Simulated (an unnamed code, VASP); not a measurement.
One calculation of Nb2InSe, two programs

```xyz
8
Lattice="3.2190 0.0000 0.0000 -1.6095 2.7878 0.0000 -0.0002 0.0000 16.9669" Properties=species:S:1:pos:R:3 pbc="T T T"
Nb    1.6096    0.9294    6.1030
Nb    1.6092    0.9291   14.5862
Nb    1.6096    0.9292    2.3805
Nb    1.6094    0.9292   10.8642
In   -1.6098    2.7884    8.4837
In   -1.6094    2.7873   -0.0002
Se    0.0001    1.8586    4.2417
Se   -0.0002    1.8584   12.7252
```

Change from the starting cell: cell x2, atoms moved at random (sigma 0.05 Å) and cell strained at random (1.5 %), then relaxed without symmetry.

Alike in both runs: functional PBE; k mesh 6 × 6 × 2; occupations gaussian, width 0.2 eV; no spin polarisation.

The unnamed code relaxed the structure, and its values are those at the end. VASP's run is a single point on that final structure, the one shown.

|  | VASP | unnamed code |
| --- | --- | --- |
| version | VASP 6.6.1 | unnamed code |
| potentials or method | VASP PAW PBE potentials, release 64 (Nb_sv, In_d, Se) | scalar-relativistic, plane waves, PAW |
| plane-wave cutoff (eV) | 520 | 420 |
| valence electrons in the cell | 90 | 110 |

|  | VASP | unnamed code | unnamed code less VASP |
| --- | --- | --- | --- |
| gap on the k mesh at the Fermi level (eV) | none | none | - |
| pressure (GPa) | -0.1 | 0.0 | +0.10 |

A gap of «none» marks a metal or a gap that the smearing closes. VASP's potentials hold 90 valence electrons a cell and the unnamed code's 110, so a difference there can come from the potentials and not from the codes.

The k mesh is coarse, so the values compare programs but aren't converged.

Run times:

- unnamed code: 6.3 min of wall time on 1 thread of an Arm Neoverse N1, started by `dft run input.yaml --threads 1 --pin off --max-ram 2560MiB --backend cpu --events-out ev --progress --plain --runs-dir out`.

Each time is that of a single run on a shared host, so it is rough. The unnamed code's time covers its whole relaxation, of 5 steps. The unnamed code was a development build.
